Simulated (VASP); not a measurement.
Here is a VASP 6.6.1 calculation.

Contents of INCAR:

```
PREC     = Accurate       # precision mode
ENCUT    = 500            # plane-wave cutoff, eV
EDIFF    = 1E-6           # SCF threshold, eV
ISMEAR   = 0              # smearing method
SIGMA    = 0.1            # smearing width, eV
LREAL    = F              # projectors in reciprocal space
LASPH    = T              # aspherical terms in the spheres
NELM     = 120            # most SCF steps
ALGO     = Normal         # electronic algorithm
ISIF     = 2              # what is computed and relaxed
LWAVE    = F              # write WAVECAR
LCHARG   = F              # write CHGCAR
GGA      = PE             # functional
NBANDS   = 32             # bands
GGA_COMPAT= F
```

Contents of KPOINTS:

```
regular mesh
0
Gamma
  6 6 4
```

POSCAR

```
Al2Ru3
1.0
    4.0103816600      0.0000000000      0.0000000000
   -2.0051908300      3.4730924000      0.0000000000
    0.0000000000      0.0000000000      6.3526779100
Al Ru
2 3
Direct
    0.3333333300      0.6666666700      0.2230401600
    0.6666666700      0.3333333300      0.7769598400
    0.3333333300      0.6666666700      0.6300345700
    0.0000000000      0.0000000000      0.0000000000
    0.6666666700      0.3333333300      0.3699654300
```

Potentials or basis: VASP PAW PBE potentials, release 64 (Al, Ru_pv).

Command:

```sh
$ cat potpaw_PBE.64/Al/POTCAR potpaw_PBE.64/Ru_pv/POTCAR > POTCAR
$ mpirun -np 1 vasp_std > vasp.out
```

**Question.** Estimate the pressure.

**Answer.** -13.7 GPa.

**Question.** Predict the band gap on the k mesh.

**Answer.** Zero (bands 24 and 25 overlap by 0.39 eV).

Forces on the atoms (eV/Å):
```
Al   0.000  0.000 -1.096
Al   0.000  0.000  1.096
Ru   0.000  0.000 -0.418
Ru   0.000  0.000  0.000
Ru   0.000  0.000  0.418
```

Caveat: the cell stands under tension; forces of over 1 eV/Å act on the atoms, so gaps and moduli don't describe the material at rest.

Timing: the PBE single point behind this (5 atoms in its input) needed 1.7 min of wall time on one MPI rank of Intel Xeon 8259CL. The host was shared with other jobs, which can slow a run.
